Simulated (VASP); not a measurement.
A run of VASP 6.6.1 is set up as follows.

POSCAR

```
W
1.0
    0.0000000000      2.0185031151      2.0185031151
    2.0185031151      0.0000000000      2.0185031151
    2.0185031151      2.0185031151      0.0000000000
W
1
Direct
    0.0000000000      0.0000000000      0.0000000000
```

File INCAR.step1:

```
ALGO = Normal
EDIFF = 1E-4
ENCUT = 520
GGA = PE
ISMEAR = 0
LASPH = True
LCHARG = False
LREAL = False
LWAVE = True
NBANDS = 13
NELM = 100
PREC = Accurate
SIGMA = 0.1
```

INCAR.step2

```
ALGO = Normal
EDIFF = 1E-6
ENCUT = 520
ISIF = 2
ISMEAR = 0
ISTART = 1
LASPH = True
LCHARG = False
LMIXTAU = True
LREAL = False
LWAVE = False
METAGGA = R2SCAN
NBANDS = 13
NELM = 100
PREC = Accurate
SIGMA = 0.1
```

KPOINTS

```
k-points
0
Gamma
  18 18 18
```

Potentials or basis: VASP PAW PBE potentials, release 64 (W_sv).

Launch:

```console
$ cat potpaw_PBE.64/W_sv/POTCAR > POTCAR
$ cp INCAR.step1 INCAR
$ mpirun -np 1 vasp_std > vasp.out
$ cp INCAR.step2 INCAR
$ mpirun -np 1 vasp_std > vasp.out
```

Problem. What does it give for the band gap on the k mesh?

Solution. Zero (bands 7 and 8 overlap by 3.58 eV).

Problem. Predict the pressure.

Solution. -3.4 GPa.

Caveat: the cell stands under tension; the PAW data sets were made with another functional, which shifts forces and pressure a little; spin-orbit coupling is left out, which moves the levels of the heavy elements.

Run time: the r2SCAN single point behind this needed 92 s (wall time) on one MPI rank of Intel Xeon Platinum 8259CL (Skylake/Cascade Lake). The host was shared with other jobs, which can slow a run.
